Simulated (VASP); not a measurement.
Write the native input for VASP 6.6.1 that does the following.

```yaml
Task: single point
Functional: PBE
Potentials_or_basis: VASP PAW PBE potentials, release 64 (W_sv, Zn)
Cutoff: 400 eV
k_mesh: 3 × 3 × 3
Occupations: methfessel-paxton, width 0.1 eV
Spin: no spin polarisation
Dipole_correction: no
Further_INCAR_settings: ALGO = Normal; EDIFF = 1e-06; NBANDS = 117
```

The structure of ZnW14 (a cell with a defect) lies in POSCAR:

```
ZnW14
1.0
    6.3684112200      0.0000000000      0.0000000000
    0.0000000000      6.3684112200      0.0000000000
    0.0000000000      0.0000000000      6.3684112200
W Zn
14 1
Direct
   -0.0022457721     -0.0024797394     -0.0010856711
    0.0032885753      0.0032805670      0.4941582588
    0.2451774777      0.2450471469      0.7502400261
    0.0034055590      0.4927924551      0.0046851560
    0.2451916100      0.7490103631      0.2464008598
   -0.0095191717      0.5038474887      0.5051360361
    0.2508082385      0.7433034452      0.7445861827
    0.4930033397      0.0031968727      0.0044741143
    0.7489285530      0.2451950645      0.2465435955
    0.5040615138     -0.0095268659      0.5052115652
    0.7436773218      0.2507820153      0.7450153321
    0.5040373319      0.5038961664     -0.0081789630
    0.7436236192      0.7436751234      0.2520353891
    0.7481782874      0.7479268903      0.7492975618
    0.3227748537      0.3233465819      0.3244291125
```

One way to write it, as run:

INCAR

```
PREC     = Accurate       # precision mode
ENCUT    = 400            # plane-wave cutoff, eV
EDIFF    = 1E-6           # SCF threshold, eV
ISMEAR   = 1              # smearing method
SIGMA    = 0.1            # smearing width, eV
LREAL    = False          # projectors in reciprocal space
LASPH    = True           # aspherical terms in the spheres
NELM     = 120            # most SCF steps
ALGO     = Normal         # electronic algorithm
ISIF     = 2              # what is computed and relaxed
LWAVE    = False          # write WAVECAR
LCHARG   = False          # write CHGCAR
GGA      = PE             # functional
NBANDS   = 117            # bands
GGA_COMPAT= False
```

KPOINTS

```
Automatic mesh
0
Gamma
  3 3 3
```

Potentials or basis: VASP PAW PBE potentials, release 64 (W_sv, Zn).

Command:

```sh
$ cat potpaw_PBE.64/W_sv/POTCAR potpaw_PBE.64/Zn/POTCAR > POTCAR
$ mpirun -np 1 vasp_std > vasp.out
```

It gave:

```json
{
  "Pressure": "-6.4 GPa",
  "Largest force": "0.373 eV/Å",
  "Band gap on the k mesh": "zero (bands 104 and 105 overlap by 0.91 eV)"
}
```

Caveat: spin-orbit coupling is left out, which moves the levels of the heavy elements.

Run time: 9.5 min on 1 thread of Intel Xeon 8259CL, on a shared host, peak memory 0.38 GiB.
